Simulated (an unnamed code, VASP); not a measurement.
Ge in VASP and in the unnamed code

Contents of INCAR:

```
SYSTEM = Ge
ALGO     = Normal         ! electronic algorithm
DIPOL    = 0.5 0.5 0.500
EDIFF    = 1E-6           ! SCF threshold, eV
ENCUT    = 520            ! plane-wave cutoff, eV
GGA      = CA             ! functional
IDIPOL   = 3            
ISIF     = 2              ! what is computed and relaxed
ISMEAR   = 0              ! smearing method
LASPH    = .True.         ! aspherical terms in the spheres
LCHARG   = .True.         ! write CHGCAR
LDIPOL   = .True.       
LELF     = .True.         ! ELF
LREAL    = .False.        ! projectors in reciprocal space
LVACPOTAV= .True.       
LVHAR    = .True.       
LWAVE    = .False.        ! write WAVECAR
NBANDS   = 21             ! bands
NELM     = 60             ! most SCF steps
PREC     = Accurate       ! precision mode
SIGMA    = 0.1            ! smearing width, eV
```

Contents of KPOINTS:

```
k-points
0
Gamma
  12 12 1
  0 0 0
```

Contents of POSCAR:

```
Ge
1.0
    4.0220000000      0.0000000000      0.0000000000
   -2.0110000000      3.4831541740      0.0000000000
    0.0000000000      0.0000000000     28.0000000000
Ge
2
Direct
    0.3333333333      0.6666666667      0.5153035714
    0.6666666667      0.3333333333      0.4846964286
```

Input for the unnamed code:

```yaml
crystal:
  lattice:
    - [4.022, 0.0, 0.0]
    - [-2.011, 3.483154174, 0.0]
    - [0.0, 0.0, 28.0]
  atoms:
    - { symbol: Ge, position: [0.3333333333, 0.6666666667, 0.5153035714] }
    - { symbol: Ge, position: [0.6666666667, 0.3333333333, 0.4846964286] }
  periodic: [true, true, false]
basis:
  ecutwfc: 420
kpoints:
  mp_grid: { grid: [12, 12, 1] }
hamiltonian:
  xc: lda
  pseudopotentials: { kind: paw, paw: { folder: soft_1 } }
scf:
  occupations: { method: gaussian, width: 0.1 }
output:
  forces: true
  stress: true
  eigenvalues: true
```

Alike in both runs: task single point; functional LDA; k mesh 12 × 12 × 1; occupations gaussian, width 0.1 eV; no spin polarisation.

|  | VASP | unnamed code |
| --- | --- | --- |
| version | VASP 6.6.1 | unnamed code |
| potentials or method | VASP PAW LDA potentials, release 64 (Ge_d), cutoff 520 eV | scalar-relativistic, plane waves, PAW |
| valence electrons in the cell | 28 | 28 |

VASP gave:

```
gap on the k mesh at the Fermi level (eV)  : none
rms of the force components (eV/Å)         : 0.574
work function, face that differs most (eV) : 4.69
```

Task: Which values does the unnamed code return?

Result: gap on the k mesh at the Fermi level (eV): none; rms of the force components (eV/Å): 0.582; work function, face that differs most (eV): 4.68.

LDA's correlation is that of Perdew and Zunger in VASP and of Perdew and Wang (1992) in the unnamed code. Atom by atom the forces differ by 0.008 eV/Å (rms over components). A gap of «none» marks a metal or a gap that the smearing closes.

Run times:

- unnamed code: 6 s of wall time on 1 thread of an Arm Neoverse V2, started by `dft run input.yaml --threads 1 --pin off --max-ram 3072MiB --backend cpu --events-out ev --progress --plain --runs-dir out`.

Each time is that of a single run on a shared host, so it is rough. A time includes anything else that the run computed. The unnamed code was a development build. These times show the scale of the cost.
